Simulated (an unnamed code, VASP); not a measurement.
**Tl: VASP beside the unnamed code**

The input INCAR:

```
SYSTEM = Tl
PREC = Accurate
ENCUT = 520
EDIFF = 1E-6
ISMEAR = -1
SIGMA = 0.1
LREAL = .False.
LASPH = .True.
NELM = 60
ALGO = Normal
ISIF = 2
LWAVE = .False.
LCHARG = .True.
GGA = RE
LELF = .True.
LVHAR = .True.
NBANDS = 26
```

The input KPOINTS:

```
regular mesh
0
Gamma
  7 7 10
  0 0 0
```

File POSCAR:

```
Tl
1.0
    5.9494949440      0.0000000000      0.0000000000
   -2.9747474720      5.1524137612      0.0000000000
    0.0000000000      0.0000000000      3.6584037017
Tl
3
Direct
    1.0000000000      1.0000000000      1.0000000000
    0.3333333333      0.6666666667      0.5000000000
    0.6666666667      0.3333333333      0.5000000000
```

Input for the unnamed code:

```yaml
crystal:
  lattice:
    - [5.949494944, 0.0, 0.0]
    - [-2.974747472, 5.1524137612, 0.0]
    - [0.0, 0.0, 3.6584037017]
  atoms:
    - { symbol: Tl, position: [1.0, 1.0, 1.0] }
    - { symbol: Tl, position: [0.3333333333, 0.6666666667, 0.5] }
    - { symbol: Tl, position: [0.6666666667, 0.3333333333, 0.5] }
hamiltonian:
  xc: revpbe
  pseudopotentials:
    kind: paw
    paw:
      Tl: "pseudopotentials/Tl.paw"
basis:
  ecutwfc: 420
  fft_grid_basis: typed
kpoints:
  mp_grid: { grid: [7, 7, 10], shift: [0, 0, 0] }
magnetization:
  spin_polarized: false
scf:
  occupations: { method: fermi_dirac, width: 0.1 }
  lower_state_search: "off"
output:
  stress: true
```

Alike in both runs: task single point; functional revPBE; k mesh 7 × 7 × 10; occupations fermi-dirac, width 0.1 eV; no spin polarisation.

```csv
,VASP,unnamed code
version,VASP 6.6.1,unnamed code
potentials or method,"VASP PAW PBE potentials, release 64 (Tl_d)","plane waves (420 eV) with PAW, scalar-relativistic"
plane-wave cutoff (eV),520,420
valence electrons in the cell,39,39
```

|  | VASP | unnamed code | unnamed code less VASP |
| --- | --- | --- | --- |
| pressure (GPa) | -1.7 | -1.7 | +0.05 |

VASP's potentials were made for PBE, not for revPBE.

Spin-orbit coupling is off throughout.

Time and hardware:

- unnamed code: 3.4 s of wall time on 2 threads of an Arm Neoverse V1.

Each time is that of a single run on a host shared with other jobs, which can slow it. A time includes anything else that the run computed. The unnamed code was a development build. These times show the scale of the cost.
